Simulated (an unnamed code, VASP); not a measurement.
Al2Cu: VASP beside the unnamed code

The input INCAR:

```
SYSTEM = Al2Cu
PREC     = Accurate       ! precision mode
ENCUT    = 520            ! plane-wave cutoff, eV
EDIFF    = 1E-6           ! SCF threshold, eV
ISMEAR   = 0              ! smearing method
SIGMA    = 0.15           ! smearing width, eV
LREAL    = .FALSE.        ! projectors in reciprocal space
LASPH    = .TRUE.         ! aspherical terms in the spheres
NELM     = 100            ! most SCF steps
ALGO     = Fast           ! electronic algorithm
ISIF     = 2              ! what is computed and relaxed
LWAVE    = .FALSE.        ! write WAVECAR
LCHARG   = .FALSE.        ! write CHGCAR
GGA      = PE             ! functional
NBANDS   = 26             ! bands
```

Contents of KPOINTS:

```
Automatic mesh
0
G
  10 10 10
  0 0 0
```

POSCAR

```
Al2Cu
1.0
   -3.1169500000      3.1169500000      2.3680500000
    3.1169500000     -3.1169500000      2.3680500000
    3.1169500000      3.1169500000     -2.3680500000
Al Cu
4 2
Direct
    0.1587211657      0.6587211657      0.8174423314
    0.6587211657      0.8412788343      0.5000000000
    0.8412788343      0.3412788343      0.1825576686
    0.3412788343      0.1587211657      0.5000000000
    0.7500000000      0.7500000000      0.0000000000
    0.2500000000      0.2500000000      0.0000000000
```

Input for the unnamed code:

```yaml
crystal:
  lattice:
    - [-3.11695, 3.11695, 2.36805]
    - [3.11695, -3.11695, 2.36805]
    - [3.11695, 3.11695, -2.36805]
  atoms:
    - { symbol: Al, position: [0.1587211657, 0.6587211657, 0.8174423314] }
    - { symbol: Al, position: [0.6587211657, 0.8412788343, 0.5] }
    - { symbol: Al, position: [0.8412788343, 0.3412788343, 0.1825576686] }
    - { symbol: Al, position: [0.3412788343, 0.1587211657, 0.5] }
    - { symbol: Cu, position: [0.75, 0.75, 0.0] }
    - { symbol: Cu, position: [0.25, 0.25, 0.0] }
basis:
  ecutwfc: 520.0
kpoints:
  mp_grid: { grid: [10, 10, 10] }
hamiltonian:
  xc: pbe
  pseudopotentials: { kind: paw, paw: { folder: soft_1 } }
scf:
  occupations: { method: gaussian, width: 0.15 }
output:
  forces: true
  stress: true
  eigenvalues: true
```

Alike in both runs: task single point; functional PBE; k mesh 10 × 10 × 10; occupations gaussian, width 0.15 eV; no spin polarisation.

|  | VASP | unnamed code |
| --- | --- | --- |
| version | VASP 6.6.1 | unnamed code |
| potentials or method | VASP PAW PBE potentials, release 64 (Al, Cu) | scalar-relativistic, plane waves, PAW |
| plane-wave cutoff (eV) | 520 | 520 |
| valence electrons in the cell | 34 | 50 |

```csv
,VASP,unnamed code,unnamed code less VASP
gap on the k mesh at the Fermi level (eV),none,none,-
pressure (GPa),-2.2,-2.4,-0.15
"traceless stress, the component that is largest in VASP (GPa)",5.47,5.47,+0.004
rms of the force components (eV/Å),0.063,0.061,-0.0018
```

Atom by atom the forces differ by 0.002 eV/Å (rms over components). A gap of «none» marks a metal or a gap that the smearing closes. VASP's potentials hold 34 valence electrons a cell and the unnamed code's 50, so a difference there can come from the potentials and not from the codes.

Time and hardware:

|  | VASP | unnamed code |
| --- | --- | --- |
| wall time | not given | 4 s |
| run on | 1 core | 4 threads |
| processor | Intel Xeon Platinum 8488C (Sapphire Rapids) | Intel Xeon 6975P-C (Granite Rapids) |
| launch command | `mpirun -np 1 vasp_std > vasp.out` | `dft run input.yaml --threads 4 --pin off --max-ram 8192MiB --backend cpu --events-out ev --progress --plain --runs-dir out` |

Each run was timed once on a shared host, so it is rough. A run may also have computed things that aren't shown. The unnamed code was a development build.
